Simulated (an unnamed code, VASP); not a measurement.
One calculation of H2RuCl, two programs

```xyz
8
Lattice="3.5385 0.0000 0.0000 0.0000 3.5385 0.0000 0.0000 0.0000 11.5091" Properties=species:S:1:pos:R:3 pbc="T T T"
H     0.0000    1.7693    0.8777
H     1.7693    0.0000   10.6315
H     0.0000    1.7693    5.8795
H     1.7693    0.0000    5.6297
Ru    0.0000    0.0000    0.0000
Ru    1.7693    1.7693    0.0000
Cl    0.0000    1.7693    7.1760
Cl    1.7693    0.0000    4.3331
```

Change from the starting cell: species swapped into the ScNiC2 type (P4/nmm, No. 129).

Alike in both runs: functional PBE; k mesh 10 × 10 × 6; occupations gaussian, width 0.1 eV; no spin polarisation.

The unnamed code relaxed the structure, and its values are those at the end. VASP's run is a single point on that final structure, the one shown.

|  | VASP | unnamed code |
| --- | --- | --- |
| version | VASP 6.6.1 | unnamed code |
| potentials or method | VASP PAW PBE potentials, release 64 (H, Ru_pv, Cl) | scalar-relativistic, plane waves, PAW |
| plane-wave cutoff (eV) | 520 | 420 |
| valence electrons in the cell | 46 | 50 |

VASP gave:

| Quantity | Value |
| --- | --- |
| gap on the k mesh at the Fermi level (eV) | none |
| pressure (GPa) | -0.2 |
| rms of the force components (eV/Å) | 0.048 |

Task: What did the unnamed code give for the same quantities?

Result: gap on the k mesh at the Fermi level (eV): none; pressure (GPa): 0.0; rms of the force components (eV/Å): 0.000.

A gap of «none» marks a metal or a gap that the smearing closes. VASP's potentials hold 46 valence electrons a cell and the unnamed code's 50, so a difference there can come from the potentials and not from the codes.

Time and hardware:

|  | unnamed code | VASP |
| --- | --- | --- |
| wall time | 11 min | not given |
| run on | 1 thread | 1 core |
| processor | Arm Neoverse V2 | Intel Xeon Platinum 8488C (Sapphire Rapids) |
| launch command | `dft run input.yaml --threads 1 --pin off --max-ram 2560MiB --backend cpu --events-out ev --progress --plain --runs-dir out` | `mpirun -np 1 vasp_std > vasp.out` |

Each run was timed once on a host shared with other jobs, which can slow it. The unnamed code's time covers its whole relaxation, of 44 steps. The unnamed code was a development build. These times show the scale of the cost.
